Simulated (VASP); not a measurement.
# Al9N in VASP: notebook, part 2 of 2

VASP 6.6.1.

**3. Single point, PBE**

Contents of INCAR:

```
ALGO = Normal ; DIPOL = 0.5 0.5 0.423
EDIFF = 1E-6 ; ENCUT = 520
GGA = PE ; IDIPOL = 3
ISIF = 2 ; ISMEAR = 0
LASPH = T ; LCHARG = F
LDIPOL = T ; LREAL = F
LWAVE = F ; NBANDS = 27
NELM = 100 ; PREC = Accurate
SIGMA = 0.1
```

Contents of KPOINTS:

```
k-points
0
Gamma
  9 9 1
```

Contents of POSCAR:

```
Al9N
1.0
    2.8535431553      0.0000000000      0.0000000000
   -1.4267715776      2.4712408633      0.0000000000
    0.0000000000      0.0000000000     34.2605581613
Al N
9 1
Direct
    0.3333333333      0.6666666667      0.1167523302
    0.0000000000      0.0000000000      0.1852090271
    0.6666666667      0.3333333333      0.2536657239
    0.0000000000      0.0000000000      0.3221224208
    0.3333333333      0.6666666667      0.3899858396
    0.0000000000      0.0000000000      0.4578168550
    0.6666666667      0.3333333333      0.5268325041
    0.0000000000      0.0000000000      0.5950901740
    0.3333333333      0.6666666667      0.6643370506
    0.3333333333      0.8333333333      0.7155080772
```

Potentials or basis: VASP PAW PBE potentials, release 64 (Al, N).

Started as:

```sh
$ cat potpaw_PBE.64/Al/POTCAR potpaw_PBE.64/N/POTCAR > POTCAR
$ mpirun -np 1 vasp_std > vasp.out
```

OUTCAR:

```text
EDIFF = 1E-6
   ENCUT = 520
   GGA = PE
   ISIF = 2
   ISMEAR = 0
   LASPH = T
   LREAL = F
   NELM = 100
   PREC = Accurate

 ion  position               nearest neighbor table
   1  0.333  0.667  0.117-   2 2.87   2 2.87   2 2.87
   2  0.000  0.000  0.185-   3 2.87   3 2.87   3 2.87   1 2.87   1 2.87   1 2.87
   3  0.667  0.333  0.254-   2 2.87   2 2.87   2 2.87   4 2.87   4 2.87   4 2.87
   4  0.000  0.000  0.322-   5 2.85   5 2.85   5 2.85   3 2.87   3 2.87   3 2.87
   5  0.333  0.667  0.390-   6 2.85   6 2.85   6 2.85   4 2.85   4 2.85   4 2.85
   6  0.000  0.000  0.458-   5 2.85   5 2.85   5 2.85   7 2.88   7 2.88   7 2.88
   7  0.667  0.333  0.527-   8 2.86   8 2.86   8 2.86   6 2.88   6 2.88   6 2.88
   8  0.000  0.000  0.595-   7 2.86   7 2.86   7 2.86   9 2.89   9 2.89   9 2.89
   9  0.333  0.667  0.664-  10 1.82   8 2.89   8 2.89   8 2.89
  10  0.333  0.833  0.716-   9 1.82

  LATTYP: Found a hexagonal cell.
 ALAT       =     2.8535431553
 C/A-ratio  =    12.0063220693

  Lattice vectors:

 A1 = (   2.8535431553,   0.0000000000,   0.0000000000)
 A2 = (  -1.4267715776,   2.4712408633,   0.0000000000)
 A3 = (   0.0000000000,   0.0000000000,  34.2605581613)

Analysis of symmetry for initial positions (statically):
=====================================================================
 Subroutine PRICEL returns:
 Original cell was already a primitive cell.

 Routine SETGRP: Setting up the symmetry group for a
 hexagonal supercell.

 Subroutine GETGRP returns: Found  1 space group operations
 (whereof  1 operations were pure point group operations)
 out of a pool of 24 trial point group operations.

The static configuration has the point symmetry C_1 .

Analysis of symmetry for dynamics (positions and initial velocities):
=====================================================================
 Subroutine PRICEL returns:
 Original cell was already a primitive cell.

 Routine SETGRP: Setting up the symmetry group for a
 hexagonal supercell.

 Subroutine GETGRP returns: Found  1 space group operations
 (whereof  1 operations were pure point group operations)
 out of a pool of 24 trial point group operations.

The dynamic configuration has the point symmetry C_1 .

 Subroutine INISYM returns: Found  1 space group operations
 (whereof  1 operations are pure point group operations),
 and found     1 'primitive' translations

----------------------------------------------------------------------------------------

                                     Primitive cell

  volume of cell :     241.5983

  direct lattice vectors                    reciprocal lattice vectors
     2.853543155  0.000000000  0.000000000     0.350441520  0.202327506  0.000000000
    -1.426771578  2.471240863  0.000000000     0.000000000  0.404655012  0.000000000
     0.000000000  0.000000000 34.260558161     0.000000000  0.000000000  0.029188083

  length of vectors
     2.853543155  2.853543155 34.260558161     0.404655012  0.404655012  0.029188083

  position of ions in fractional coordinates (direct lattice)
     0.333333333  0.666666667  0.116752330
     0.000000000  0.000000000  0.185209027
     0.666666667  0.333333333  0.253665724
     0.000000000  0.000000000  0.322122421
     0.333333333  0.666666667  0.389985840
     0.000000000  0.000000000  0.457816855
     0.666666667  0.333333333  0.526832504
     0.000000000  0.000000000  0.595090174
[... 76 lines left out ...]
   NGXF,Y,Z  is equivalent  to a cutoff of  27.96, 27.96, 24.84 a.u.
 SYSTEM =  unknown system
   PREC   = accura    normal or accurate (medium, high low for compatibility)
   ISTART =      0    job   : 0-new  1-cont  2-samecut
   ICHARG =      2    charge: 1-file 2-atom 10-const
   ISPIN  =      1    spin polarized calculation?
   LNONCOLLINEAR =      F non collinear calculations
   LSORBIT =      F    spin-orbit coupling
   LASPH  =      T    aspherical Exc in radial PAW
   ENCUT  =  520.0 eV  38.22 Ry    6.18 a.u.   5.31  5.31 63.70*2*pi/ulx,y,z
   NELM   =    100;   NELMIN=  2; NELMDL= -5     # of ELM steps
   EDIFF  = 0.1E-05   stopping-criterion for ELM
   LREAL  =      F    real-space projection
   EDIFFG = 0.1E-04   stopping-criterion for IOM
   NSW    =      0    number of steps for IOM
   IBRION =     -1    ionic relax: 0-MD 1-quasi-New 2-CG
   NFREE  =      0    steps in history (QN), initial steepest desc. (CG)
   ISIF   =      2    stress and relaxation
   ISYM   =      2    0-nonsym 1-usesym 2-fastsym
   POTIM  = 0.5000    time-step for ionic-motion
   TEBEG  =    0.0;   TEEND  =   0.0 temperature during run
   PSTRESS=    0.0 pullay stress
   NELECT =      32.0000    total number of electrons
   NUPDOWN=      -1.0000    fix difference up-down
   EMIN   =  10.00;   EMAX   =-10.00  energy-range for DOS
   EFERMI =   0.00;   METHOD = LEGACY
   ISMEAR =     0;   SIGMA  =   0.10  broadening in eV -4-tet -1-fermi 0-gaus
   EFERMI_NEDOS =   21; number of points for ismear=-14 and -15
   IALGO  =     38    algorithm
   IMIX   =      4    mixing-type and parameters
     AMIX     =   0.40;   BMIX     =  1.00
     AMIX_MAG =   1.60;   BMIX_MAG =  1.00
  volume/ion in A,a.u.               =      24.16       163.04
  Fermi-wavevector in a.u.,A,eV,Ry     =   0.834501  1.576978  9.474986  0.696392
  Thomas-Fermi vector in A             =   1.947903
   LORBIT       =      0    0 simple, 1 ext, 2 COOP (PROOUT), +10 PAW based schemes
   GGA     = PE    functional components
   LHFCALC =     F    Hartree Fock is set to
   AEXX    =    0.0000 exact exchange contribution
   IVDW    =     0    specifies the selected vdW correction
   LEPSILON=     F    determine dielectric tensor
   LRPA    =     F    only Hartree local field effects (RPA)
 non-spin polarized calculation
 Gauss-broadening in eV      SIGMA  =   0.10
  energy-cutoff  :      520.00
  volume of cell :      241.60
 maximum number of plane-waves:      6547
 NGX is ok and might be reduce to    24

 number of electron      32.0000000 magnetization

 dipolmoment           0.000000      0.000000      0.173999 electrons x Angstroem

 Free energy of the ion-electron system (eV)
  ---------------------------------------------------
  ext. energy  EPLUGINS =         0.00000000
  ---------------------------------------------------
  free energy    TOTEN  =       -37.77620391 eV

  energy without entropy =      -37.74583506  energy(sigma->0) =      -37.76101948

 E-fermi :   2.7699     XC(G=0):  -7.1121

 val. band max:        2.7595369701   @ k =   0.0000   0.0000   0.0000
 cond. band min:       2.7780386296   @ k =   0.4444  -0.1111   0.0000
 fundamental gap:      0.0185016595
 Fermi energy:         2.7699184232

 k-point     1 :       0.0000    0.0000    0.0000
  band No.  band energies     occupation
      1     -11.2025      2.00000
      2      -8.2911      2.00000
      3      -8.0168      2.00000
      4      -7.6443      2.00000
      5      -7.0551      2.00000
      6      -6.3299      2.00000
[... 709 lines left out ...]
     26       6.2827      0.00000
     27       6.6053      0.00000

 [... further k-points ...]

------------------------ aborting loop because EDIFF is reached ----------------------------------------

 vacuum level on the upper side and lower side of the slab       (xc-potential included)         2.190        -2.205

  FORCE on cell =-STRESS in cart. coord.  units (eV):
  Direction    XX          YY          ZZ          XY          YZ          ZX
  --------------------------------------------------------------------------------------
  -------------------------------------------------------------------------------------
  Total       -1.4079512     -1.4582074     -0.3024066     -0.0152963      0.9182339     -0.4633799
  in kB       -9.3369328     -9.6702105     -2.0054315     -0.1014384      6.0893361     -3.0729380
  external PRESSURE =      -7.0041916 kB  Pullay stress =       0.0000000 kB

 VOLUME and BASIS-vectors are now :
 -----------------------------------------------------------------------------
  energy-cutoff  :      520.00
  volume of cell :      241.60
      direct lattice vectors                 reciprocal lattice vectors
     2.853543155  0.000000000  0.000000000     0.350441520  0.202327506  0.000000000
    -1.426771578  2.471240863  0.000000000     0.000000000  0.404655012  0.000000000
     0.000000000  0.000000000 34.260558161     0.000000000  0.000000000  0.029188083

 POSITION                                       TOTAL-FORCE (eV/Angst)
 -----------------------------------------------------------------------------------
     -0.00000      1.64749      4.00000        -0.001156      0.002099     -0.065071
      0.00000      0.00000      6.34536         0.004794     -0.002339      0.038862
      1.42677      0.82375      8.69073        -0.000462     -0.006762     -0.006882
      0.00000      0.00000     11.03609         0.004926     -0.002029     -0.030341
     -0.00000      1.64749     13.36113        -0.001709      0.002530      0.055849
      0.00000      0.00000     15.68506        -0.006306      0.001646      0.151452
      1.42677      0.82375     18.04958         0.001524      0.016138     -0.240112
      0.00000      0.00000     20.38812        -0.043687      0.017882      0.345008
     -0.00000      1.64749     22.76056         0.337431     -0.579044     -0.224825
     -0.23780      2.05937     24.51371        -0.295355      0.549878     -0.023940
 -----------------------------------------------------------------------------------
    total drift:                               -0.000225      0.000456     -0.000036

  FREE ENERGIE OF THE ION-ELECTRON SYSTEM (eV)
  ---------------------------------------------------
  free  energy   TOTEN  =       -37.7762039062 eV

  energy  without entropy=      -37.7458350581  energy(sigma->0) =      -37.76101948

 vacuum level on the upper side and lower side of the slab        11.151         6.690
```

It took 12 min on 1 thread of Intel Xeon Platinum 8375C at 2.90GHz (Ice Lake), shared host; peak memory 0.49 GiB.

What came out:

| Quantity | Value |
| --- | --- |
| Free energy | -37.7762 eV |
| Largest force | 0.707 eV/Å |
| Band gap on the k mesh | zero (bands 16 and 17 overlap by 2.35 eV) |

Forces in eV/Å, atoms in the order of the input:
```
Al  -0.001  0.002 -0.065
Al   0.005 -0.002  0.039
Al   0.000 -0.007 -0.007
Al   0.005 -0.002 -0.030
Al  -0.002  0.003  0.056
Al  -0.006  0.002  0.151
Al   0.002  0.016 -0.240
Al  -0.044  0.018  0.345
Al   0.337 -0.579 -0.225
N   -0.295  0.550 -0.024
```

Levels at points of the mesh, in eV from the Fermi level:
| k point | band 13 | band 14 | band 15 | band 16 | band 17 | band 18 |
| --- | --- | --- | --- | --- | --- | --- |
| (0.00, 0.00, 0.00) | -1.33 | -0.01 | 1.20 | 1.27 | 1.51 | 2.94 |

**4. Single point, PBE**

Contents of INCAR:

```
SYSTEM = Al9N
PREC = Accurate ; ENCUT = 520
EDIFF = 1E-7 ; ISMEAR = 0
SIGMA = 0.1 ; LREAL = .False.
LASPH = .True. ; NELM = 100
ALGO = Normal ; ISIF = 2
LWAVE = .False. ; LCHARG = .False.
LDIPOL = .True. ; IDIPOL = 3
DIPOL = 0.5 0.5 0.421 ; GGA = PE
NBANDS = 27
```

Contents of KPOINTS:

```
Automatic mesh
0
Gamma
  9 9 1
  0 0 0
```

Edit POSCAR of step 3 so:

```diff
@@ -17,2 +17,2 @@
     0.3333333333      0.6666666667      0.6643370506
-    0.3333333333      0.8333333333      0.7155080772
+    0.5000000000      1.3333333333      0.6954822667
```

Potentials or basis: VASP PAW PBE potentials, release 64 (Al, N).

Started as:

```sh
$ cat potpaw_PBE.64/Al/POTCAR potpaw_PBE.64/N/POTCAR > POTCAR
$ mpirun -np 1 vasp_std > vasp.out
```

OUTCAR:

```text
SYSTEM = Al9N
   PREC = Accurate
   ENCUT = 520
   EDIFF = 1E-7
   ISMEAR = 0
   LREAL = .False.
   LASPH = .True.
   NELM = 100
   ISIF = 2
   GGA = PE

 ion  position               nearest neighbor table
   1  0.333  0.667  0.117-   2 2.87   2 2.87   2 2.87
   2  0.000  0.000  0.185-   3 2.87   3 2.87   3 2.87   1 2.87   1 2.87   1 2.87
   3  0.667  0.333  0.254-   2 2.87   2 2.87   2 2.87   4 2.87   4 2.87   4 2.87
   4  0.000  0.000  0.322-   5 2.85   5 2.85   5 2.85   3 2.87   3 2.87   3 2.87
   5  0.333  0.667  0.390-   6 2.85   6 2.85   6 2.85   4 2.85   4 2.85   4 2.85
[... 948 lines left out ...]
  external PRESSURE =      13.5833739 kB  Pullay stress =       0.0000000 kB

 VOLUME and BASIS-vectors are now :
 -----------------------------------------------------------------------------
  energy-cutoff  :      520.00
  volume of cell :      241.60
      direct lattice vectors                 reciprocal lattice vectors
     2.853543155  0.000000000  0.000000000     0.350441520  0.202327506  0.000000000
    -1.426771578  2.471240863  0.000000000     0.000000000  0.404655012  0.000000000
     0.000000000  0.000000000 34.260558161     0.000000000  0.000000000  0.029188083

 POSITION                                       TOTAL-FORCE (eV/Angst)
 -----------------------------------------------------------------------------------
     -0.00000      1.64749      4.00000         0.000772     -0.000658     -0.058473
      0.00000      0.00000      6.34536        -0.002123     -0.000612      0.049691
      1.42677      0.82375      8.69073         0.005156      0.000400     -0.029142
      0.00000      0.00000     11.03609        -0.006365     -0.002623     -0.048862
     -0.00000      1.64749     13.36113         0.004343     -0.000822      0.057223
      0.00000      0.00000     15.68506         0.019940      0.008403      0.068774
      1.42677      0.82375     18.04958        -0.044108      0.001032     -0.091967
      0.00000      0.00000     20.38812         0.002738     -0.001613     -0.163076
     -0.00000      1.64749     22.76056        -4.177575      3.446381      0.222479
      0.95118      0.82375     23.82761         4.197221     -3.449889     -0.006649
 -----------------------------------------------------------------------------------
    total drift:                                0.000169     -0.000028     -0.000218

  FREE ENERGIE OF THE ION-ELECTRON SYSTEM (eV)
  ---------------------------------------------------
  free  energy   TOTEN  =       -39.6042342061 eV

  energy  without entropy=      -39.5749555527  energy(sigma->0) =      -39.58959488

 vacuum level on the upper side and lower side of the slab        10.765         6.645
```

Wall time 22 min (1 thread of Intel Xeon Platinum 8375C at 2.90GHz (Ice Lake), shared host); peak memory 0.49 GiB.

What came out:

* Free energy: -39.6042 eV
* Largest force: 5.433 eV/Å
* Band gap on the k mesh: zero (bands 16 and 17 overlap by 2.65 eV)

Forces in eV/Å, atoms in the order of the input:
```
Al   0.001 -0.001 -0.058
Al  -0.002 -0.001  0.050
Al   0.005  0.000 -0.029
Al  -0.006 -0.003 -0.049
Al   0.004 -0.001  0.057
Al   0.020  0.008  0.069
Al  -0.044  0.001 -0.092
Al   0.003 -0.002 -0.163
Al  -4.178  3.446  0.222
N    4.197 -3.450 -0.007
```

Levels at points of the mesh, in eV from the Fermi level:
| k point | band 13 | band 14 | band 15 | band 16 | band 17 | band 18 |
| --- | --- | --- | --- | --- | --- | --- |
| (0.00, 0.00, 0.00) | -0.83 | 0.19 | 0.67 | 1.11 | 2.17 | 3.50 |

**5. Overview**

```csv
cell,gap on the mesh (eV),largest force (eV/Å)
"as given, atomic positions A",none,2.53
"as given, atomic positions B",none,0.71
"as given, atomic positions C",none,5.43
```

Alike in all rows: task single point; level PBE; potentials or basis VASP PAW PBE potentials, release 64 (Al, N); no spin polarisation; k mesh 9 × 9 × 1; cutoff (eV) 520; smearing gaussian 0.1 eV.

Absolute energies hang on the potentials; compare differences alone.
